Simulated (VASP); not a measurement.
Au, 2 atoms in the cell. Symmetry: C2/c, No. 15, monoclinic system. Conventional cell: a = 2.829 Å, b = 7.661 Å, c = 3.885 Å, α = 90.00°, β = 90.11°, γ = 90.00°. Au (site symmetry 2) has 8 Au at 2.83 to 2.97 Å within 3.7 Å. 

* Program: VASP 6.6.1
* Task: single point
* Functional: BLYP
* Potentials or basis: VASP PAW PBE potentials, release 64 (Au)
* Cutoff: 520 eV
* k mesh: 13 × 13 × 9
* Occupations: fermi-dirac, width 0.1 eV
* Spin: no spin polarisation
* Dipole correction: no
* Further INCAR settings: ALGO = Normal; EDIFF = 1e-07; NBANDS = 18

Potentials or basis: VASP PAW PBE potentials, release 64 (Au).

Run with:

```sh
$ cat potpaw_PBE.64/Au/POTCAR > POTCAR
$ mpirun -np 1 vasp_std > vasp.out
```

Hardware: 1 thread of Intel(R) Xeon(R) 6975P-C (Granite Rapids), on a shared host.

Question: How long does it take, and how much memory?

Answer: Wall time 2.4 min on 1 thread of Intel(R) Xeon(R) 6975P-C (Granite Rapids), with other jobs on the host, peak memory 0.37 GiB. Counts: scf iterations 13, k points 413.
